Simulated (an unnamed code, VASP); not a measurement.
## Two plane-wave programs on In3Se

The input INCAR:

```
PREC = Accurate ; ENCUT = 520
EDIFF = 1E-6 ; ISMEAR = 0
SIGMA = 0.15 ; LREAL = False
LASPH = True ; NELM = 100
ALGO = Normal ; ISIF = 2
LWAVE = False ; LCHARG = True
GGA = PS ; IVDW = 12
LELF = True ; LVHAR = True
NBANDS = 30
```

File KPOINTS:

```
regular mesh
0
Gamma
  10 10 10
```

Contents of POSCAR:

```
In3Se
1.0
    4.5522678903      0.0000000000      0.0000000000
    0.0000000000      4.5522678903      0.0000000000
    0.0000000000      0.0000000000      4.2864154455
In Se
3 1
Direct
    0.0000000000      0.5000000000      0.5000000000
    0.5000000000      0.0000000000      0.5000000000
    0.5000000000      0.5000000000      0.0000000000
    0.0000000000      0.0000000000      0.0000000000
```

Input for the unnamed code:

```yaml
crystal:
  lattice:
    - [4.5522678903, 0.0, 0.0]
    - [0.0, 4.5522678903, 0.0]
    - [0.0, 0.0, 4.2864154455]
  atoms:
    - { symbol: In, position: [0.0, 0.5, 0.5] }
    - { symbol: In, position: [0.5, 0.0, 0.5] }
    - { symbol: In, position: [0.5, 0.5, 0.0] }
    - { symbol: Se, position: [0.0, 0.0, 0.0] }
basis:
  ecutwfc: 420
kpoints:
  mp_grid: { grid: [10, 10, 10] }
hamiltonian:
  xc: pbesol
  pseudopotentials: { kind: paw, paw: { folder: soft_1 } }
  dispersion: d3bj
scf:
  occupations: { method: gaussian, width: 0.15 }
output:
  forces: true
  stress: true
  eigenvalues: true
```

Alike in both runs: task single point; functional PBEsol; dispersion D3(BJ); k mesh 10 × 10 × 10; occupations gaussian, width 0.15 eV; no spin polarisation.

|  | VASP | unnamed code |
| --- | --- | --- |
| version | VASP 6.6.1 | unnamed code |
| potentials or method | VASP PAW PBE potentials, release 64 (In_d, Se) | scalar-relativistic, plane waves, PAW |
| plane-wave cutoff (eV) | 520 | 420 |
| valence electrons in the cell | 45 | 55 |

```tsv
	VASP	unnamed code	unnamed code less VASP
gap on the k mesh at the Fermi level (eV)	none	none	-
pressure (GPa)	5.1	5.1	-0.02
```

VASP's potentials were made for PBE, not for PBEsol, and the unnamed code warns of the same on its side. A gap of «none» marks a metal or a gap that the smearing closes. VASP's potentials hold 45 valence electrons a cell and the unnamed code's 55, so a difference there can come from the potentials and not from the codes.

Cost of the runs:

- unnamed code: 5.9 s of wall time on 2 threads of an Intel Xeon 6975P-C (Granite Rapids), started by `dft run input.yaml --threads 2 --pin off --max-ram 4096MiB --backend cpu --events-out ev --progress --plain --runs-dir out`.

Each run was timed once on a host shared with other jobs, which can slow it. A run may also have computed things that aren't shown. The unnamed code was a development build. These times show the scale of the cost.
